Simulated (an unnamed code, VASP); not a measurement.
## WSe2 in VASP and in the unnamed code

Contents of INCAR:

```
SYSTEM = WSe2
PREC = Accurate
ENCUT = 520
EDIFF = 1E-7
ISMEAR = 0
SIGMA = 0.05
LREAL = .FALSE.
LASPH = .TRUE.
NELM = 80
ALGO = Normal
ISIF = 2
LWAVE = .FALSE.
LCHARG = .FALSE.
GGA = PS
NBANDS = 35
```

KPOINTS

```
regular mesh
0
G
  9 9 2
  0 0 0
```

File POSCAR:

```
WSe2
1.0
   -3.2711504052      0.0000000000      0.0000000000
   -1.6355752026     -2.8328993505      0.0000000000
   -1.6354116451     -0.9442053535     13.2206689562
W Se
2 4
Direct
    0.1455854433      0.1455854433      0.5633000000
    0.6455687767      0.6455687767      0.0633000000
    0.0211358292      0.0211358292      0.9366861811
    0.5211191625      0.5211191625      0.4366861811
    0.2700350575      0.2700350575      0.1899138189
    0.4367183908      0.4367183908      0.6899138189
```

Input for the unnamed code:

```yaml
crystal:
  lattice:
    - [-3.2711504052, 0.0, 0.0]
    - [-1.6355752026, -2.8328993505, 0.0]
    - [-1.6354116451, -0.9442053535, 13.2206689562]
  atoms:
    - { symbol: W, position: [0.1455854433, 0.1455854433, 0.5633] }
    - { symbol: W, position: [0.6455687767, 0.6455687767, 0.0633] }
    - { symbol: Se, position: [0.0211358292, 0.0211358292, 0.9366861811] }
    - { symbol: Se, position: [0.5211191625, 0.5211191625, 0.4366861811] }
    - { symbol: Se, position: [0.2700350575, 0.2700350575, 0.1899138189] }
    - { symbol: Se, position: [0.4367183908, 0.4367183908, 0.6899138189] }
basis:
  ecutwfc: 420
kpoints:
  mp_grid: { grid: [9, 9, 2] }
hamiltonian:
  xc: pbesol
scf:
  occupations: { method: gaussian, width: 0.05 }
output:
  forces: true
  stress: true
  eigenvalues: true
  write_density: true
  write_potential: true
  elf: true
  volumetric_format: npy
```

Alike in both runs: task single point; functional PBEsol; k mesh 9 × 9 × 2; occupations gaussian, width 0.05 eV; no spin polarisation.

|  | VASP | unnamed code |
| --- | --- | --- |
| version | VASP 6.6.1 | unnamed code |
| potentials or method | VASP PAW PBE potentials, release 64 (W_sv, Se) | scalar-relativistic, plane waves, PAW |
| plane-wave cutoff (eV) | 520 | 420 |
| valence electrons in the cell | 52 | 92 |

VASP gave:

```
gap on the k mesh at the Fermi level (eV)                     : none
pressure (GPa)                                                : 1.2
traceless stress, the component that is largest in VASP (GPa) : 1.15
rms of the force components (eV/Å)                            : 0.175
```

Q: Which values does the unnamed code return?

A: gap on the k mesh at the Fermi level (eV): none; pressure (GPa): 0.8; traceless stress, the component that is largest in VASP (GPa): 1.07; rms of the force components (eV/Å): 0.154.

VASP's potentials were made for PBE, not for PBEsol. Atom by atom the forces differ by 0.027 eV/Å (rms over components). A gap of «none» marks a metal or a gap that the smearing closes. With one functional, cell and mesh, what is left measures potentials, basis and numerics. VASP's potentials hold 52 valence electrons a cell and the unnamed code's 92, so a difference there can come from the potentials and not from the codes.

Neither program's run includes spin-orbit coupling.

Time and hardware:

|  | VASP | unnamed code |
| --- | --- | --- |
| wall time | not given | 22 s |
| run on | 1 core | 2 threads |
| processor | AMD EPYC 9R45 (Zen 5) | AMD EPYC 7R43 (Zen 3) |
| launch command | `mpirun -np 1 vasp_std > vasp.out` | `dft run input.yaml --threads 2 --pin off --max-ram 5120MiB --backend cpu --events-out ev --progress --plain --runs-dir out` |

Each time is that of a single run on a host shared with other jobs, which can slow it. A run may also have computed things that aren't shown. The unnamed code was a development build. These times show the scale of the cost.
